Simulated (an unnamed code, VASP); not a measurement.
# Two plane-wave programs on Nb3Sn

```
Nb Sn
1.0
     5.36171    0.00000    0.00000
     0.00000    5.36171    0.00000
     0.00000    0.00000    5.36171
Nb Sn
6 2
Direct
  0.25000 0.00000 0.50000
  0.50000 0.75000 0.00000
  0.75000 0.00000 0.50000
  0.50000 0.25000 0.00000
  0.00000 0.50000 0.75000
  0.00000 0.50000 0.25000
  0.00000 0.00000 0.00000
  0.50000 0.50000 0.50000
```

Alike in both runs: task single point; functional PBEsol; k mesh 8 × 8 × 8; occupations gaussian, width 0.1 eV; no spin polarisation.

|  | VASP | unnamed code |
| --- | --- | --- |
| version | VASP 6.6.1 | unnamed code |
| potentials or method | VASP PAW PBE potentials, release 64 (Nb_sv, Sn_d) | scalar-relativistic, plane waves, PAW |
| plane-wave cutoff (eV) | 590 | 420 |
| valence electrons in the cell | 106 | 106 |

VASP gave:

* gap on the k mesh at the Fermi level (eV): none
* pressure (GPa): -9.2

Which values does the unnamed code return?

gap on the k mesh at the Fermi level (eV): none; pressure (GPa): -9.1.

VASP's potentials were made for PBE, not for PBEsol. A gap of «none» marks a metal or a gap that the smearing closes.

Cost of the runs:

|  | VASP | unnamed code |
| --- | --- | --- |
| wall time | not given | 10 s |
| run on | 4 cores (one MPI rank each) | 2 threads |
| processor | AMD EPYC 7R43 (Zen 3) | Arm Neoverse V1 |
| launch command | `mpirun -np 4 vasp_std > vasp.out` | `dft run input.yaml --threads 2 --pin off --max-ram 5120MiB --backend cpu --events-out ev --progress --plain --runs-dir out` |

Each time is that of a single run on a host shared with other jobs, which can slow it. A run may also have computed things that aren't shown. The unnamed code was a development build.
